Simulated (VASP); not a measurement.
# AcI2 (Fm-3m) in VASP: single point with PBEsol

Aim: the single point of AcI2 with PBEsol.

Program: VASP 6.6.1. These are calculated values, not measurements. Logs are shortened: lines on timing, memory, paths and dates and some standing lists are left out, and cuts for length are marked.

**1. The cell of the first run**

Symmetry: Fm-3m, No. 225, cubic system. Conventional cell: a = 7.862 Å, b = 7.862 Å, c = 7.862 Å, α = 90.00°, β = 90.00°, γ = 90.00°. Within 4.5 Å of Ac (site symmetry m-3m) lie 8 I at 3.40 Å. I (site symmetry -43m) has 4 Ac at 3.40 Å and 6 I at 3.93 Å within 4.5 Å.

**2. Single point, PBEsol**

POSCAR

```
AcI2
1.0
    0.0000000000      3.9310299836      3.9310299836
    3.9310299836      0.0000000000      3.9310299836
    3.9310299836      3.9310299836      0.0000000000
Ac I
1 2
Direct
    0.0000000000      0.0000000000      0.0000000000
    0.2500000000      0.2500000000      0.2500000000
    0.7500000000      0.7500000000      0.7500000000
```

INCAR.step1

```
PREC = Accurate
ENCUT = 520
EDIFF = 1E-7
ISMEAR = 0
SIGMA = 0.05
LREAL = False
LASPH = True
NELM = 100
ALGO = Normal
ISIF = 2
LWAVE = False
LCHARG = True
LMAXMIX = 6
GGA = PS
NBANDS = 20
```

KPOINTS.step1

```
regular mesh
0
Gamma
  8 8 8
```

INCAR.step2

```
PREC = Accurate
ENCUT = 520
EDIFF = 1E-7
ISMEAR = -5
SIGMA = 0.05
LREAL = False
LASPH = True
NELM = 100
ALGO = Normal
ISIF = 2
LWAVE = False
LCHARG = False
LMAXMIX = 6
GGA = PS
LORBIT = 11
NEDOS = 2001
ICHARG = 11
```

KPOINTS.step2

```
regular mesh
0
Gamma
  12 12 12
```

Potentials or basis: VASP PAW PBE potentials, release 64 (Ac, I).

Run with:

```console
> cat potpaw_PBE.64/Ac/POTCAR potpaw_PBE.64/I/POTCAR > POTCAR
> cp INCAR.step1 INCAR
> cp KPOINTS.step1 KPOINTS
> mpirun -np 1 vasp_std > vasp.out
> cp INCAR.step2 INCAR
> cp KPOINTS.step2 KPOINTS
> mpirun -np 1 vasp_std > vasp.out
```

OUTCAR:

```text
PREC = Accurate
   ENCUT = 520
   EDIFF = 1E-7
   ISMEAR = -5
   LREAL = False
   LASPH = True
   NELM = 100
   ISIF = 2
   GGA = PS
   LORBIT = 11
   ICHARG = 11

 ion  position               nearest neighbor table
   1  0.000  0.000  0.000-   3 3.40   3 3.40   3 3.40   2 3.40   3 3.40   2 3.40   2 3.40   2 3.40

   2  0.250  0.250  0.250-   1 3.40   1 3.40   1 3.40   1 3.40
   3  0.750  0.750  0.750-   1 3.40   1 3.40   1 3.40   1 3.40

  LATTYP: Found a face centered cubic cell.
 ALAT       =     7.8620599672

  Lattice vectors:

 A1 = (   0.0000000000,   3.9310299836,   3.9310299836)
 A2 = (   3.9310299836,   0.0000000000,   3.9310299836)
 A3 = (   3.9310299836,   3.9310299836,   0.0000000000)

Analysis of symmetry for initial positions (statically):
=====================================================================
 Subroutine PRICEL returns:
 Original cell was already a primitive cell.

 Routine SETGRP: Setting up the symmetry group for a
 face centered cubic supercell.

 Subroutine GETGRP returns: Found 48 space group operations
 (whereof 48 operations were pure point group operations)
 out of a pool of 48 trial point group operations.

The static configuration has the point symmetry O_h .

Analysis of symmetry for dynamics (positions and initial velocities):
=====================================================================
 Subroutine PRICEL returns:
 Original cell was already a primitive cell.

 Routine SETGRP: Setting up the symmetry group for a
 face centered cubic supercell.

 Subroutine GETGRP returns: Found 48 space group operations
 (whereof 48 operations were pure point group operations)
 out of a pool of 48 trial point group operations.

The dynamic configuration has the point symmetry O_h .

 Subroutine INISYM returns: Found 48 space group operations
 (whereof 48 operations are pure point group operations),
 and found     1 'primitive' translations

----------------------------------------------------------------------------------------

                                     Primitive cell

  volume of cell :     121.4924

  direct lattice vectors                    reciprocal lattice vectors
     0.000000000  3.931029984  3.931029984    -0.127193128  0.127193128  0.127193128
     3.931029984  0.000000000  3.931029984     0.127193128 -0.127193128  0.127193128
     3.931029984  3.931029984  0.000000000     0.127193128  0.127193128 -0.127193128

  length of vectors
     5.559315917  5.559315917  5.559315917     0.220304960  0.220304960  0.220304960

  position of ions in fractional coordinates (direct lattice)
     0.000000000  0.000000000  0.000000000
     0.250000000  0.250000000  0.250000000
     0.750000000  0.750000000  0.750000000

  ion indices of the primitive-cell ions
   primitive index   ion index
                 1           1
                 2           2
                 3           3

----------------------------------------------------------------------------------------

 KPOINTS: regular mesh

Automatic generation of k-mesh.
 Grid dimensions read from file:
 generate k-points for:   12   12   12

 Generating k-lattice:

  Cartesian coordinates                     Fractional coordinates (reciprocal lattice)
    -0.010599427  0.010599427  0.010599427     0.083333333  0.000000000  0.000000000
     0.010599427 -0.010599427  0.010599427     0.000000000  0.083333333  0.000000000
     0.010599427  0.010599427 -0.010599427     0.000000000  0.000000000  0.083333333

  Length of vectors
     0.018358747  0.018358747  0.018358747

  Shift w.r.t. Gamma in fractional coordinates (k-lattice)
     0.000000000  0.000000000  0.000000000

 TETIRR: Found    247 inequivalent tetrahedra from    10368

 Subroutine IBZKPT returns following result:
 ===========================================

 Found     72 irreducible k-points:

 Following reciprocal coordinates:
            Coordinates               Weight
  0.000000  0.000000  0.000000      1.000000
  0.083333  0.000000  0.000000      8.000000
  0.166667  0.000000  0.000000      8.000000
  0.250000  0.000000  0.000000      8.000000
  0.333333  0.000000  0.000000      8.000000
  0.416667  0.000000  0.000000      8.000000
[... 16 lines left out ...]
  0.500000  0.166667  0.000000     24.000000
 -0.416667  0.166667  0.000000     24.000000
 [... further k-points ...]
   k-points           NKPTS =     72   k-points in BZ     NKDIM =     72   number of bands    NBANDS=     16
   number of dos      NEDOS =   2001   number of ions     NIONS =      3
   total plane-waves  NPLWV =  74088
   dimension x,y,z NGX =    42 NGY =   42 NGZ =   42
   dimension x,y,z NGXF=    84 NGYF=   84 NGZF=   84
   ions per type =               1   2
   NGX,Y,Z   is equivalent  to a cutoff of  12.56, 12.56, 12.56 a.u.
   NGXF,Y,Z  is equivalent  to a cutoff of  25.12, 25.12, 25.12 a.u.
 SYSTEM =  unknown system
   PREC   = accura    normal or accurate (medium, high low for compatibility)
   ISTART =      0    job   : 0-new  1-cont  2-samecut
   ICHARG =     11    charge: 1-file 2-atom 10-const
   ISPIN  =      1    spin polarized calculation?
   LNONCOLLINEAR =      F non collinear calculations
   LSORBIT =      F    spin-orbit coupling
   LASPH  =      T    aspherical Exc in radial PAW
   ENCUT  =  520.0 eV  38.22 Ry    6.18 a.u.  10.34 10.34 10.34*2*pi/ulx,y,z
   NELM   =    100;   NELMIN=  2; NELMDL=  0     # of ELM steps
   EDIFF  = 0.1E-06   stopping-criterion for ELM
   LREAL  =      F    real-space projection
   EDIFFG = 0.1E-05   stopping-criterion for IOM
   NSW    =      0    number of steps for IOM
   IBRION =     -1    ionic relax: 0-MD 1-quasi-New 2-CG
   NFREE  =      0    steps in history (QN), initial steepest desc. (CG)
   ISIF   =      2    stress and relaxation
   ISYM   =      2    0-nonsym 1-usesym 2-fastsym
   POTIM  = 0.5000    time-step for ionic-motion
   TEBEG  =    0.0;   TEEND  =   0.0 temperature during run
   PSTRESS=    0.0 pullay stress
   NELECT =      25.0000    total number of electrons
   NUPDOWN=      -1.0000    fix difference up-down
   EMIN   =  10.00;   EMAX   =-10.00  energy-range for DOS
   EFERMI =   0.00;   METHOD = LEGACY
   ISMEAR =    -5;   SIGMA  =   0.05  broadening in eV -4-tet -1-fermi 0-gaus
   EFERMI_NEDOS =   21; number of points for ismear=-14 and -15
   IALGO  =     38    algorithm
   IMIX   =      4    mixing-type and parameters
     AMIX     =   0.40;   BMIX     =  1.00
     AMIX_MAG =   1.60;   BMIX_MAG =  1.00
  volume/ion in A,a.u.               =      40.50       273.29
  Fermi-wavevector in a.u.,A,eV,Ry     =   0.966507  1.826434 12.709697  0.934136
  Thomas-Fermi vector in A             =   2.096315
   LORBIT       =     11    0 simple, 1 ext, 2 COOP (PROOUT), +10 PAW based schemes
   GGA     = PS    functional components
   LHFCALC =     F    Hartree Fock is set to
   AEXX    =    0.0000 exact exchange contribution
   IVDW    =     0    specifies the selected vdW correction
   LEPSILON=     F    determine dielectric tensor
   LRPA    =     F    only Hartree local field effects (RPA)
 non-spin polarized calculation
 Fermi weights with tetrahedron method with Bloechl corrections
  energy-cutoff  :      520.00
  volume of cell :      121.49
 maximum number of plane-waves:      3299
 NGX is ok and might be reduce to    42

 number of electron      24.9999999 magnetization

 Free energy of the ion-electron system (eV)
  ---------------------------------------------------
  ext. energy  EPLUGINS =         0.00000000
  ---------------------------------------------------
  free energy    TOTEN  =       -11.60986959 eV

  energy without entropy =      -11.60986959  energy(sigma->0) =      -11.60986959

 E-fermi :   6.8273     XC(G=0):  -8.8535

 val. band max:        6.8437952410   @ k =   0.3333   0.1667   0.0000
 cond. band min:       6.8083439365   @ k =  -0.3333   0.3333   0.0000
 fundamental gap:     -0.0354513045
 Fermi energy:         6.8273127214

 k-point     1 :       0.0000    0.0000    0.0000
  band No.  band energies     occupation
      1     -30.3054      2.00000
      2     -10.0613      2.00000
      3     -10.0613      2.00000
      4     -10.0613      2.00000
      5      -8.6449      2.00000
      6      -7.6106      2.00000
[... 8 lines left out ...]
     15       6.9503      0.00000
     16       9.3597      0.00000

 k-point     2 :       0.0833    0.0000    0.0000
  band No.  band energies     occupation
      1     -30.3053      2.00000
      2     -10.0992      2.00000
      3     -10.0627      2.00000
      4     -10.0627      2.00000
      5      -8.5835      2.00000
      6      -7.6313      2.00000
[... 8 lines left out ...]
     15       7.1494      0.00000
     16       8.9628      0.00000

 k-point     3 :       0.1667    0.0000    0.0000
  band No.  band energies     occupation
      1     -30.3050      2.00000
      2     -10.1894      2.00000
      3     -10.0666      2.00000
      4     -10.0666      2.00000
      5      -8.4333      2.00000
      6      -7.6805      2.00000
[... 8 lines left out ...]
     15       7.6658      0.00000
     16       8.3332      0.00000

 k-point     4 :       0.2500    0.0000    0.0000
  band No.  band energies     occupation
      1     -30.3046      2.00000
      2     -10.2909      2.00000
      3     -10.0718      2.00000
      4     -10.0718      2.00000
      5      -8.2718      2.00000
      6      -7.7187      2.00000
[... 8 lines left out ...]
     15       7.8419      0.00000
     16       8.3807      0.00000
[... 324 lines left out ...]
 k-point    22 :       0.4167    0.1667    0.0000
  band No.  band energies     occupation
      1     -30.3039      2.00000
      2     -10.3986      2.00000
      3     -10.1357      2.00000
      4     -10.0886      2.00000
      5      -8.0290      2.00000
      6      -7.7285      2.00000
[... 8 lines left out ...]
     15       7.8879      0.00000
     16       8.8699      0.00000

 k-point    23 :       0.5000    0.1667    0.0000
  band No.  band energies     occupation
      1     -30.3037      2.00000
      2     -10.4182      2.00000
      3     -10.1626      2.00000
      4     -10.0893      2.00000
      5      -8.0343      2.00000
      6      -7.6578      2.00000
[... 8 lines left out ...]
     15       8.0205      0.00000
     16       8.6239      0.00000

 k-point    24 :      -0.4167    0.1667    0.0000
  band No.  band energies     occupation
      1     -30.3037      2.00000
      2     -10.4133      2.00000
      3     -10.1771      2.00000
      4     -10.0870      2.00000
      5      -8.0340      2.00000
      6      -7.6481      2.00000
[... 8 lines left out ...]
     15       8.0458      0.00000
     16       8.5864      0.00000

 [... further k-points ...]
[... 5 lines left out ...]
  --------------------------------------------------------------------------------------
  -------------------------------------------------------------------------------------
  Total        0.0533863      0.0533863      0.0533863      0.0000000     -0.0000000      0.0000000
  in kB        0.7040304      0.7040304      0.7040304      0.0000000     -0.0000000      0.0000000
  external PRESSURE =       0.7040304 kB  Pullay stress =       0.0000000 kB

 VOLUME and BASIS-vectors are now :
 -----------------------------------------------------------------------------
  energy-cutoff  :      520.00
  volume of cell :      121.49
      direct lattice vectors                 reciprocal lattice vectors
     0.000000000  3.931029984  3.931029984    -0.127193128  0.127193128  0.127193128
     3.931029984  0.000000000  3.931029984     0.127193128 -0.127193128  0.127193128
     3.931029984  3.931029984  0.000000000     0.127193128  0.127193128 -0.127193128

 POSITION                                       TOTAL-FORCE (eV/Angst)
 -----------------------------------------------------------------------------------
      0.00000      0.00000      0.00000         0.000000      0.000000      0.000000
      1.96551      1.96551      1.96551        -0.000000     -0.000000     -0.000000
      5.89654      5.89654      5.89654        -0.000000     -0.000000      0.000000
 -----------------------------------------------------------------------------------
    total drift:                               -0.000000     -0.000000     -0.000000

  FREE ENERGIE OF THE ION-ELECTRON SYSTEM (eV)
  ---------------------------------------------------
  free  energy   TOTEN  =       -11.6098695950 eV

  energy  without entropy=      -11.6098695950  energy(sigma->0) =      -11.60986959

 total charge

# of ion       s       p       d       f       tot
--------------------------------------------------
    1        2.064   5.590   0.539   0.081   8.275
    2        1.499   2.795   0.034   0.000   4.328
    3        1.499   2.795   0.034   0.000   4.328
--------------------------------------------------
tot          5.062  11.180   0.606   0.081  16.930
```

Run time: 2.9 min. Hardware: 1 thread of Intel Xeon 6975P-C (Granite Rapids), shared host; peak memory 0.36 GiB.

Results:

```
Valence electrons inside the program's atomic spheres : Ac 8.28; I 4.33
```

Levels at points of the mesh, in eV from the Fermi level:
| k point | band 11 | band 12 | band 13 | band 14 | band 15 | band 16 |
| --- | --- | --- | --- | --- | --- | --- |
| (0.00, 0.00, 0.00) | -3.91 | -3.91 | -0.35 | -0.35 | 0.12 | 2.53 |
| (0.50, 0.00, 0.00) | -4.76 | -4.76 | 0.25 | 0.25 | 1.28 | 1.49 |
| (0.50, 0.50, 0.00) | -4.15 | -3.55 | -0.77 | 0.96 | 1.03 | 1.76 |

Caveat: the PAW data sets were made with another functional, which shifts forces and pressure a little; spin-orbit coupling is left out, which moves the levels of the heavy elements; an odd number of electrons without spin polarisation forces a metal; a magnetic or distorted state may lie lower.
